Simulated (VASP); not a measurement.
Set up this calculation in VASP 6.6.1, as the native input.

* Task: single point
* Functional: PBE
* Dispersion: D3(BJ)
* Potentials or basis: VASP PAW PBE potentials, release 64 (C, O)
* Cutoff: 520 eV
* k mesh: 1 × 1 × 1
* Occupations: fermi-dirac, width 0.02 eV
* Spin: no spin polarisation
* Dipole correction: no
* Further INCAR settings: LREAL = Auto; ALGO = Normal; EDIFF = 1e-06; NBANDS = 82

The structure of CO2 lies in POSCAR:

```
CO2
1.0
    8.0824800000      0.0000000000      0.0000000000
    0.0000000000      8.0824800000      0.0000000000
    0.0000000000      0.0000000000      8.0824800000
C O
8 16
Direct
    0.2446031416      0.5839296849      1.0261949303
    0.0293721729      0.4605393394      0.5984054399
    0.6912234859      0.1087537488      0.8464852372
    0.6522008097      0.6004592650      0.3675604517
    0.7372737081      0.6256866704      0.8474379151
    0.2625679247      0.8326033594      0.3292801219
    0.6631999089      0.0608229157      0.4683463491
    0.2205634904      0.0768452257      0.0204268987
    0.1600870030      0.5449070087      0.9145089131
    0.3487667152      0.6144030050      1.1217349130
   -0.0448006058      0.5361968109      0.5035706862
    0.1159916263      0.3686863438      0.6685571755
    0.7807380903      0.2193757362      0.8734447843
    0.6115697162     -0.0129910621      0.8284709644
    0.5621789352      0.5326459206      0.4673936712
    0.7278087914      0.6656620245      0.2685685582
    0.6745825539      0.6393582168      0.7233918302
    0.8158510754      0.6127450980      0.9614128337
    0.3855747246      0.8846170977      0.2800501826
    0.1252585840      0.8027115440      0.3485440112
    0.7432990864     -0.0121249913      0.3724846829
    0.5833729251      0.1409839554      0.5641337807
    0.2033657986      0.1706283220      0.1365793667
    0.2628153735      0.0007052291     -0.1014045194
```

The input as run:

INCAR

```
PREC     = Accurate       # precision mode
ENCUT    = 520            # plane-wave cutoff, eV
EDIFF    = 1E-6           # SCF threshold, eV
ISMEAR   = -1             # smearing method
SIGMA    = 0.02           # smearing width, eV
LREAL    = Auto         
LASPH    = True           # aspherical terms in the spheres
NELM     = 80             # most SCF steps
ALGO     = Normal         # electronic algorithm
ISIF     = 2              # what is computed and relaxed
LWAVE    = False          # write WAVECAR
LCHARG   = False          # write CHGCAR
GGA      = PE             # functional
IVDW     = 12             # dispersion correction
NBANDS   = 82             # bands
```

KPOINTS

```
regular mesh
0
Gamma
  1 1 1
```

Potentials or basis: VASP PAW PBE potentials, release 64 (C, O).

Command:

```sh
$ cat potpaw_PBE.64/C/POTCAR potpaw_PBE.64/O/POTCAR > POTCAR
$ mpirun -np 1 vasp_gam > vasp.out
```

Results of the run:

```yaml
Pressure: 2.8 GPa
Largest_force: 6.938 eV/Å
Dispersion_energy_per_atom: -0.045 eV
```

Caveat: the k points lie up to 0.78 Å⁻¹ apart; the atoms stand as in a frame of molecular dynamics.

Run time: 91 s on 1 thread of Oxide Virtual Turin-like Processor (shared host), peak memory 0.41 GiB.
